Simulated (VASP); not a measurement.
A run of VASP 6.6.1:

The input POSCAR:

```
Tl
1.0
   -1.9604100000      1.9410000000      1.9410000000
    1.9604100000     -1.9410000000      1.9410000000
    1.9604100000      1.9410000000     -1.9410000000
Tl
1
Direct
    0.0000000000      0.0000000000      0.0000000000
```

Contents of INCAR.step1:

```
PREC     = Accurate       # precision mode
ENCUT    = 520            # plane-wave cutoff, eV
ISMEAR   = 0              # smearing method
SIGMA    = 0.15           # smearing width, eV
LREAL    = False          # projectors in reciprocal space
LASPH    = True           # aspherical terms in the spheres
NELM     = 100            # most SCF steps
NBANDS   = 12             # bands
GGA      = PE             # functional
ALGO     = Normal         # electronic algorithm
EDIFF    = 1E-4           # SCF threshold, eV
LWAVE    = True           # write WAVECAR
LCHARG   = False          # write CHGCAR
```

File INCAR.step2:

```
PREC     = Accurate       # precision mode
ENCUT    = 520            # plane-wave cutoff, eV
EDIFF    = 1E-6           # SCF threshold, eV
ISMEAR   = 0              # smearing method
SIGMA    = 0.15           # smearing width, eV
LREAL    = False          # projectors in reciprocal space
LASPH    = True           # aspherical terms in the spheres
NELM     = 100            # most SCF steps
ALGO     = Normal         # electronic algorithm
ISIF     = 2              # what is computed and relaxed
LWAVE    = False          # write WAVECAR
LCHARG   = False          # write CHGCAR
METAGGA  = R2SCAN         # meta-GGA
LMIXTAU  = True         
NBANDS   = 12             # bands
ISTART   = 1
```

Contents of KPOINTS:

```
regular mesh
0
Gamma
  18 18 18
```

Potentials or basis: VASP PAW PBE potentials, release 64 (Tl_d).

Command:

```bash
$ cat potpaw_PBE.64/Tl_d/POTCAR > POTCAR
$ cp INCAR.step1 INCAR
$ mpirun -np 1 vasp_std > vasp.out
$ cp INCAR.step2 INCAR
$ mpirun -np 1 vasp_std > vasp.out
```

Hardware: 1 thread of Intel(R) Xeon(R) 6975P-C (Granite Rapids), with other jobs on the host.

Q: How long does it take, and how much memory?

A: It took 5.4 min on 1 thread of Intel(R) Xeon(R) 6975P-C (Granite Rapids) (shared host), peak memory 0.29 GiB. Counts: k points 480.
